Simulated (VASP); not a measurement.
# NiO2 (P-3m1) in VASP: relaxation of cell and atoms with LDA

Aim: the relaxation of cell and atoms of NiO2 with LDA.

Program: VASP 6.6.1. These are calculated values, not measurements. Logs are shortened: lines on timing, memory, paths and dates and some standing lists are left out, and cuts for length are marked.

**1. The cell of the first run**

It takes space group P-3m1 (No. 164, trigonal). Conventional cell: a = 2.799 Å, b = 2.799 Å, c = 4.618 Å, α = 90.00°, β = 90.00°, γ = 120.00°. Within 2.5 Å of Ni (site symmetry -3m) lie 6 O at 1.88 Å. Within 2.5 Å of O (site symmetry 3m) lie 3 Ni at 1.88 Å and 3 O at 2.50 Å.

**2. Relaxation of cell and atoms, LDA**

Contents of INCAR:

```
PREC = Accurate ; ENCUT = 600
EDIFF = 1E-7 ; ISMEAR = 0
SIGMA = 0.1 ; LREAL = F
LASPH = T ; NELM = 120
ALGO = Normal ; ISIF = 3
LWAVE = F ; LCHARG = F
GGA = CA ; IBRION = 2
NSW = 100 ; EDIFFG = -0.05
GGA_COMPAT = F ; NELMIN = 4
```

Contents of KPOINTS:

```
Automatic mesh
0
Gamma
  9 9 4
```

Contents of POSCAR:

```
NiO2
1.0
    2.7987818650      0.0000000000      0.0000000000
   -1.3993909325      2.4238161948      0.0000000000
    0.0000000000      0.0000000000      4.6182730000
Ni O
1 2
Direct
    0.0000000000      0.0000000000      0.5000000000
    0.6666666700      0.3333333300      0.7060390000
    0.3333333300      0.6666666700      0.2939610000
```

Potentials or basis: VASP PAW LDA potentials, release 64 (Ni, O).

Run with:

```sh
$ cat potpaw_LDA.64/Ni/POTCAR potpaw_LDA.64/O/POTCAR > POTCAR
$ mpirun -np 1 vasp_std > vasp.out
```

OUTCAR:

```text
PREC = Accurate
   ENCUT = 600
   EDIFF = 1E-7
   ISMEAR = 0
   LREAL = F
   LASPH = T
   NELM = 120
   ISIF = 3
   GGA = CA
   IBRION = 2
   NSW = 100
   EDIFFG = -0.05
   NELMIN = 4

 ion  position               nearest neighbor table
   1  0.000  0.000  0.500-   2 1.88   3 1.88   2 1.88   3 1.88   2 1.88   3 1.88
   2  0.667  0.333  0.706-   1 1.88   1 1.88   1 1.88
   3  0.333  0.667  0.294-   1 1.88   1 1.88   1 1.88

  LATTYP: Found a hexagonal cell.
 ALAT       =     2.7987818650
 C/A-ratio  =     1.6501010878

  Lattice vectors:

 A1 = (   2.7987818650,   0.0000000000,   0.0000000000)
 A2 = (  -1.3993909325,   2.4238161948,   0.0000000000)
 A3 = (   0.0000000000,   0.0000000000,   4.6182730000)

Analysis of symmetry for initial positions (statically):
=====================================================================
 Subroutine PRICEL returns:
 Original cell was already a primitive cell.

 Routine SETGRP: Setting up the symmetry group for a
 hexagonal supercell.

 Subroutine GETGRP returns: Found 12 space group operations
 (whereof 12 operations were pure point group operations)
 out of a pool of 24 trial point group operations.

The static configuration has the point symmetry D_3d.

Analysis of symmetry for dynamics (positions and initial velocities):
=====================================================================
 Subroutine PRICEL returns:
 Original cell was already a primitive cell.

 Routine SETGRP: Setting up the symmetry group for a
 hexagonal supercell.

 Subroutine GETGRP returns: Found 12 space group operations
 (whereof 12 operations were pure point group operations)
 out of a pool of 24 trial point group operations.

The dynamic configuration has the point symmetry D_3d.

 Subroutine INISYM returns: Found 12 space group operations
 (whereof 12 operations are pure point group operations),
 and found     1 'primitive' translations

----------------------------------------------------------------------------------------

                                     Primitive cell

  volume of cell :      31.3291

  direct lattice vectors                    reciprocal lattice vectors
     2.798781865  0.000000000  0.000000000     0.357298299  0.206286269  0.000000000
    -1.399390933  2.423816195  0.000000000     0.000000000  0.412572538  0.000000000
     0.000000000  0.000000000  4.618273000     0.000000000  0.000000000  0.216531158

  length of vectors
     2.798781865  2.798781865  4.618273000     0.412572538  0.412572538  0.216531158

  position of ions in fractional coordinates (direct lattice)
     0.000000000  0.000000000  0.500000000
     0.666666670  0.333333330  0.706039000
     0.333333330  0.666666670  0.293961000

  ion indices of the primitive-cell ions
   primitive index   ion index
                 1           1
                 2           2
                 3           3

----------------------------------------------------------------------------------------

 KPOINTS: Automatic mesh

Automatic generation of k-mesh.
 Grid dimensions read from file:
 generate k-points for:    9    9    4

 Generating k-lattice:

  Cartesian coordinates                     Fractional coordinates (reciprocal lattice)
     0.039699811  0.022920697  0.000000000     0.111111111  0.000000000  0.000000000
     0.000000000  0.045841393  0.000000000     0.000000000  0.111111111  0.000000000
     0.000000000  0.000000000  0.054132789     0.000000000  0.000000000  0.250000000

  Length of vectors
     0.045841393  0.045841393  0.054132789

  Shift w.r.t. Gamma in fractional coordinates (k-lattice)
     0.000000000  0.000000000  0.000000000

 Subroutine IBZKPT returns following result:
 ===========================================

 Found     43 irreducible k-points:

 Following reciprocal coordinates:
            Coordinates               Weight
  0.000000  0.000000  0.000000      1.000000
  0.111111  0.000000  0.000000      6.000000
  0.222222  0.000000  0.000000      6.000000
  0.333333 -0.000000  0.000000      6.000000
  0.444444  0.000000  0.000000      6.000000
  0.111111  0.111111  0.000000      6.000000
[... 16 lines left out ...]
  0.222222  0.111111  0.250000     12.000000
 -0.111111  0.333333  0.250000     12.000000
 [... further k-points ...]
   k-points           NKPTS =     43   k-points in BZ     NKDIM =     43   number of bands    NBANDS=     15
   number of dos      NEDOS =    301   number of ions     NIONS =      3
   total plane-waves  NPLWV =  23040
   dimension x,y,z NGX =    24 NGY =   24 NGZ =   40
   dimension x,y,z NGXF=    48 NGYF=   48 NGZF=   80
   ions per type =               1   2
   NGX,Y,Z   is equivalent  to a cutoff of  14.26, 14.26, 14.40 a.u.
   NGXF,Y,Z  is equivalent  to a cutoff of  28.51, 28.51, 28.80 a.u.
 SYSTEM =  unknown system
   PREC   = accura    normal or accurate (medium, high low for compatibility)
   ISTART =      0    job   : 0-new  1-cont  2-samecut
   ICHARG =      2    charge: 1-file 2-atom 10-const
   ISPIN  =      1    spin polarized calculation?
   LNONCOLLINEAR =      F non collinear calculations
   LSORBIT =      F    spin-orbit coupling
   LASPH  =      T    aspherical Exc in radial PAW
   ENCUT  =  600.0 eV  44.10 Ry    6.64 a.u.   5.59  5.59  9.22*2*pi/ulx,y,z
   NELM   =    120;   NELMIN=  4; NELMDL= -5     # of ELM steps
   EDIFF  = 0.1E-06   stopping-criterion for ELM
   LREAL  =      F    real-space projection
   EDIFFG = -.5E-01   stopping-criterion for IOM
   NSW    =    100    number of steps for IOM
   IBRION =      2    ionic relax: 0-MD 1-quasi-New 2-CG
   NFREE  =      1    steps in history (QN), initial steepest desc. (CG)
   ISIF   =      3    stress and relaxation
   ISYM   =      2    0-nonsym 1-usesym 2-fastsym
   POTIM  = 0.5000    time-step for ionic-motion
   TEBEG  =    0.0;   TEEND  =   0.0 temperature during run
   PSTRESS=    0.0 pullay stress
   NELECT =      22.0000    total number of electrons
   NUPDOWN=      -1.0000    fix difference up-down
   EMIN   =  10.00;   EMAX   =-10.00  energy-range for DOS
   EFERMI =   0.00;   METHOD = LEGACY
   ISMEAR =     0;   SIGMA  =   0.10  broadening in eV -4-tet -1-fermi 0-gaus
   EFERMI_NEDOS =   21; number of points for ismear=-14 and -15
   IALGO  =     38    algorithm
   IMIX   =      4    mixing-type and parameters
     AMIX     =   0.40;   BMIX     =  1.00
     AMIX_MAG =   1.60;   BMIX_MAG =  1.00
  volume/ion in A,a.u.               =      10.44        70.47
  Fermi-wavevector in a.u.,A,eV,Ry     =   1.455123  2.749783 28.808732  2.117382
  Thomas-Fermi vector in A             =   2.572194
   LORBIT       =      0    0 simple, 1 ext, 2 COOP (PROOUT), +10 PAW based schemes
   GGA     = CA    functional components
   LHFCALC =     F    Hartree Fock is set to
   AEXX    =    0.0000 exact exchange contribution
   IVDW    =     0    specifies the selected vdW correction
   LEPSILON=     F    determine dielectric tensor
   LRPA    =     F    only Hartree local field effects (RPA)
 conjugate gradient relaxation of ions
 non-spin polarized calculation
 Gauss-broadening in eV      SIGMA  =   0.10
  energy-cutoff  :      600.00
  volume of cell :       31.33
 maximum number of plane-waves:      1075
 NGX is ok and might be reduce to    24

--------------------------------------- Ionic step        1  -------------------------------------------

 number of electron      22.0000005 magnetization

 Free energy of the ion-electron system (eV)
  ---------------------------------------------------
  ext. energy  EPLUGINS =         0.00000000
  ---------------------------------------------------
  free energy    TOTEN  =       -20.09725809 eV

  energy without entropy =      -20.09725809  energy(sigma->0) =      -20.09725809

------------------------ aborting loop because EDIFF is reached ----------------------------------------

  FORCE on cell =-STRESS in cart. coord.  units (eV):
  Direction    XX          YY          ZZ          XY          YZ          ZX
  --------------------------------------------------------------------------------------
  -------------------------------------------------------------------------------------
  Total       -2.1635296     -2.1635296     -1.9289906      0.0000000      0.0000000      0.0000000
  in kB     -110.6432927   -110.6432927    -98.6489268      0.0000000      0.0000000      0.0000000
  external PRESSURE =    -106.6451707 kB  Pullay stress =       0.0000000 kB
[... 92 lines left out ...]
  FREE ENERGIE OF THE ION-ELECTRON SYSTEM (eV)
  ---------------------------------------------------
  free  energy   TOTEN  =       -20.1544785939 eV

  energy  without entropy=      -20.1544785938  energy(sigma->0) =      -20.15447859

[... ionic steps 4 to 12 ...]

--------------------------------------- Ionic step       13  -------------------------------------------

 number of electron      22.0000002 magnetization

------------------------ aborting loop because EDIFF is reached ----------------------------------------

  FORCE on cell =-STRESS in cart. coord.  units (eV):
  Direction    XX          YY          ZZ          XY          YZ          ZX
  --------------------------------------------------------------------------------------
  -------------------------------------------------------------------------------------
  Total       -0.1222887     -0.1222887      0.2082643      0.0000000      0.0000000      0.0000000
  in kB       -7.1095977     -7.1095977     12.1080310      0.0000000      0.0000000      0.0000000
  external PRESSURE =      -0.7037215 kB  Pullay stress =       0.0000000 kB
[... 59 lines left out ...]
  energy  without entropy=      -20.1761751335  energy(sigma->0) =      -20.17617515

--------------------------------------- Ionic step       15  -------------------------------------------

 number of electron      22.0000001 magnetization

 Free energy of the ion-electron system (eV)
  ---------------------------------------------------
  ext. energy  EPLUGINS =         0.00000000
  ---------------------------------------------------
  free energy    TOTEN  =       -20.17730769 eV

  energy without entropy =      -20.17730768  energy(sigma->0) =      -20.17730769

 E-fermi :   4.5119     XC(G=0): -12.3024

 val. band max:        4.1670911333   @ k =   0.1111   0.0000   0.5000
 cond. band min:       4.8567619474   @ k =   0.3333  -0.0000   0.2500
 fundamental gap:      0.6896708141
 Fermi energy:         4.5119423426

 k-point     1 :       0.0000    0.0000    0.0000
  band No.  band energies     occupation
      1     -15.9256      2.00000
      2     -12.8315      2.00000
      3      -2.4132      2.00000
      4      -1.9856      2.00000
      5      -1.9856      2.00000
      6       1.7191      2.00000
      7       1.7191      2.00000
      8       2.8239      2.00000
      9       2.8239      2.00000
     10       3.5650      2.00000
     11       3.6165      2.00000
     12       6.1985      0.00000
     13       6.1985      0.00000
     14      12.2459      0.00000
     15      15.0471      0.00000
[... 397 lines left out ...]
 k-point    24 :      -0.1111    0.3333    0.2500
  band No.  band energies     occupation
      1     -14.7086      2.00000
      2     -13.2196      2.00000
      3      -2.2479      2.00000
      4      -1.5382      2.00000
      5      -0.9384      2.00000
      6      -0.1409      2.00000
      7       0.2769      2.00000
      8       2.3923      2.00000
      9       2.5951      2.00000
     10       3.2175      2.00000
     11       3.4133      2.00000
     12       5.4427      0.00000
     13       5.8582      0.00000
     14      15.2890      0.00000
     15      17.8314      0.00000

 [... further k-points ...]

------------------------ aborting loop because EDIFF is reached ----------------------------------------

  FORCE on cell =-STRESS in cart. coord.  units (eV):
  Direction    XX          YY          ZZ          XY          YZ          ZX
  --------------------------------------------------------------------------------------
  -------------------------------------------------------------------------------------
  Total       -0.1309642     -0.1309642      0.0654343     -0.0000000     -0.0000000      0.0000000
  in kB       -7.6326991     -7.6326991      3.8135608     -0.0000000     -0.0000000      0.0000000
  external PRESSURE =      -3.8172791 kB  Pullay stress =       0.0000000 kB
[... 18 lines left out ...]
  FREE ENERGIE OF THE ION-ELECTRON SYSTEM (eV)
  ---------------------------------------------------
  free  energy   TOTEN  =       -20.1773076935 eV

  energy  without entropy=      -20.1773076791  energy(sigma->0) =      -20.17730769

 reached required accuracy - stopping structural energy minimisation
```

It took 2.8 min on 1 thread of Intel Xeon 8481C, shared host; peak memory 0.17 GiB.

What came out:

| Quantity | Value |
| --- | --- |
| Free energy | -20.1773 eV |
| Relaxed volume | 9.16 Å³/atom |
| Relaxed cell | a = 2.774 Å, b = 2.774 Å, c = 4.126 Å, α = 90.00°, β = 90.00°, γ = 120.00° |
| Space group after relaxing (to 0.1 Å) | P-3m1 (No. 164) |
| Energy gained by relaxing | 26.7 meV/atom |
| Ionic steps | 15 |
| Pressure after relaxing | -0.4 GPa |
| Largest force after relaxing | 0.029 eV/Å |
| Band gap on the k mesh | 0.69 eV (least direct gap 1.00 eV) |

Forces on the atoms (eV/Å):
```
Ni   0.000  0.000  0.000
O    0.000  0.000  0.029
O    0.000  0.000 -0.029
```

Step by step:
| step | energy change (eV) | largest force (eV/Å) | pressure (GPa) | volume (Å³) |
| --- | --- | --- | --- | --- |
| 1 | 0.0000 | 0.8020 | -10.66 | 31.33 |
| 2 | 0.0835 | 1.5963 | 20.12 | 28.28 |
| 3 | -0.0572 | 0.0339 | -0.45 | 30.08 |
| 4 | -0.0572 | 0.0524 | -0.23 | 30.05 |
| 5 | -0.0587 | 0.0697 | -0.33 | 29.97 |
| 6 | -0.0621 | 0.1210 | -0.51 | 29.74 |
| 7 | -0.0653 | 0.2280 | -0.83 | 29.26 |
| 8 | -0.0661 | 0.2223 | -0.83 | 29.20 |
| 9 | -0.0684 | 0.2047 | -0.84 | 29.02 |
| 10 | -0.0725 | 0.1720 | -0.86 | 28.66 |
| 11 | -0.0781 | 0.1113 | -0.65 | 27.94 |
| 12 | -0.0723 | 0.0037 | 0.92 | 26.51 |
| 13 | -0.0789 | 0.1148 | -0.07 | 27.56 |
| 14 | -0.0789 | 0.1024 | 0.01 | 27.42 |
| 15 | -0.0800 | 0.0289 | -0.38 | 27.49 |

Final structure:
```yaml
crystal:
  lattice:
    - [2.77358, 0.00000, 0.00000]
    - [-1.38679, 2.40199, 0.00000]
    - [0.00000, 0.00000, 4.12642]
  atoms:
    - { symbol: Ni, position: [0.00000, 0.00000, 0.50000] }
    - { symbol: O, position: [0.66667, 0.33333, 0.72205] }
    - { symbol: O, position: [0.33333, 0.66667, 0.27795] }
```

Caveat: the run has no spin polarisation; the relaxation stopped at a loose force limit of 0.05 eV/Å, so its end isn't a converged minimum.
